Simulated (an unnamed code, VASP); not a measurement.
## Al5CrN6 in VASP and in the unnamed code

```
Al Cr N
1.0
     3.29285    0.00000    0.00000
    -1.64642    2.85169    0.00000
     0.00000    0.00000   16.13159
Al Cr N
5 1 6
Direct
  0.33333 0.66667 0.83333
  0.66667 0.33333 0.66667
  0.00000 0.00000 0.50000
  0.33333 0.66667 0.33333
  0.66667 0.33333 0.16667
  0.00000 0.00000 0.00000
  0.00000 0.00000 0.75000
  0.33333 0.66667 0.58333
  0.66667 0.33333 0.41667
  0.00000 0.00000 0.25000
  0.33333 0.66667 0.08333
  0.66667 0.33333 0.91667
```

Alike in both runs: task single point; functional PBE; k mesh 6 × 6 × 1; occupations gaussian, width 0.1 eV; collinear spin.

|  | VASP | unnamed code |
| --- | --- | --- |
| version | VASP 6.6.1 | unnamed code |
| potentials or method | VASP PAW PBE potentials, release 64 (Al, Cr_pv, N) | scalar-relativistic, plane waves, PAW |
| plane-wave cutoff (eV) | 600 | 420 |
| valence electrons in the cell | 57 | 59 |

|  | VASP | unnamed code | unnamed code less VASP |
| --- | --- | --- | --- |
| gap on the k mesh at the Fermi level (eV) | 0.75 | 0.73 | -0.013 |
| least direct gap on the mesh (eV) | 0.99 | 0.99 | +0.009 |
| rms of the force components (eV/Å) | 0.100 | 0.096 | -0.0044 |
| net moment per atom (μB) | 0.25 | 0.25 | 0.000 |
| size of the moment on the site where the two differ most (μB) | 3.01 | 2.78 | -0.234 |

Site moments also hang on the region over which each program counts them. Atom by atom the forces differ by 0.004 eV/Å (rms over components). VASP's potentials hold 57 valence electrons a cell and the unnamed code's 59, so a difference there can come from the potentials and not from the codes.

How long it took:

- unnamed code: 20 s of wall time on 1 thread of an Intel Xeon at 2.5 GHz (Skylake/Cascade Lake), started by `dft run input.yaml --threads 1 --pin off --max-ram 2560MiB --backend cpu --events-out ev --progress --plain --runs-dir out`.

Each time is that of a single run on a host shared with other jobs, which can slow it. A time includes anything else that the run computed. The unnamed code was a development build.
